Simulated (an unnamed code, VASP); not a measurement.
Li27H26I in VASP and in the unnamed code

```xyz
54
Lattice="0.0000 6.0259 6.0259 6.0259 0.0000 6.0259 6.0259 6.0259 0.0000" Properties=species:S:1:pos:R:3 pbc="T T T"
Li    0.0000    0.0000    0.0000
Li    2.0086    2.0086    0.0000
Li    4.0172    4.0172    0.0000
Li    2.0086    0.0000    2.0086
Li    4.0172    2.0086    2.0086
Li    6.0259    4.0172    2.0086
Li    4.0172    0.0000    4.0172
Li    6.0259    2.0086    4.0172
Li    8.0345    4.0172    4.0172
Li    0.0000    2.0086    2.0086
Li    2.0086    4.0172    2.0086
Li    4.0172    6.0259    2.0086
Li    2.0086    2.0086    4.0172
Li    4.0172    4.0172    4.0172
Li    6.0259    6.0259    4.0172
Li    4.0172    2.0086    6.0259
Li    6.0259    4.0172    6.0259
Li    8.0345    6.0259    6.0259
Li    0.0000    4.0172    4.0172
Li    2.0086    6.0259    4.0172
Li    4.0172    8.0345    4.0172
Li    2.0086    4.0172    6.0259
Li    4.0172    6.0259    6.0259
Li    6.0259    8.0345    6.0259
Li    4.0172    4.0172    8.0345
Li    6.0259    6.0259    8.0345
Li    8.0345    8.0345    8.0345
I     2.0086    2.0086    2.0086
H     4.0172    4.0172    2.0086
H     6.0259    6.0259    2.0086
H     4.0172    2.0086    4.0172
H     6.0259    4.0172    4.0172
H     8.0345    6.0259    4.0172
H     6.0259    2.0086    6.0259
H     8.0345    4.0172    6.0259
H    10.0431    6.0259    6.0259
H     2.0086    4.0172    4.0172
H     4.0172    6.0259    4.0172
H     6.0259    8.0345    4.0172
H     4.0172    4.0172    6.0259
H     6.0259    6.0259    6.0259
H     8.0345    8.0345    6.0259
H     6.0259    4.0172    8.0345
H     8.0345    6.0259    8.0345
H    10.0431    8.0345    8.0345
H     2.0086    6.0259    6.0259
H     4.0172    8.0345    6.0259
H     6.0259   10.0431    6.0259
H     4.0172    6.0259    8.0345
H     6.0259    8.0345    8.0345
H     8.0345   10.0431    8.0345
H     6.0259    6.0259   10.0431
H     8.0345    8.0345   10.0431
H    10.0431   10.0431   10.0431
```

Alike in both runs: task electric field gradients; functional PBE; k mesh 3 × 3 × 3; occupations fermi-dirac, width 0.01 eV; no spin polarisation.

```csv
,VASP,unnamed code
version,VASP 6.6.1,unnamed code
potentials or method,"VASP PAW PBE potentials, release 64 (Li_sv, I, H)","plane-wave PAW, scalar-relativistic"
plane-wave cutoff (eV),520,420
valence electrons in the cell,114,124
```

VASP gave:

| Property | Result |
| --- | --- |
| gap on the k mesh at the Fermi level (eV) | 3.68 |
| rms of the force components (eV/Å) | 1.013 |
| size of Vzz on the site where it differs most (V/Å²) | 3.8 |

Q: Estimate the unnamed code's values.

A: gap on the k mesh at the Fermi level (eV): 3.68; rms of the force components (eV/Å): 0.997; size of Vzz on the site where it differs most (V/Å²): 2.1.

Atom by atom the forces differ by 0.016 eV/Å (rms over components). With one functional, cell and mesh, what is left measures potentials, basis and numerics. VASP's potentials hold 114 valence electrons a cell and the unnamed code's 124, so a difference there can come from the potentials and not from the codes.

Neither program's run includes spin-orbit coupling. Noted on VASP's run: the cutoff is under 1.25 times that of the potentials, so the pressure is a little rough.

Time and hardware:

- unnamed code: 16 s of wall time on 1 thread of an Intel Xeon 6975P-C (Granite Rapids), started by `dft run input.yaml --threads 1 --pin off --max-ram 3072MiB --backend cpu --events-out ev --progress --plain --runs-dir out`.

Each time is that of a single run on a host shared with other jobs, which can slow it. A run may also have computed things that aren't shown. The unnamed code was a development build. These times show the scale of the cost.
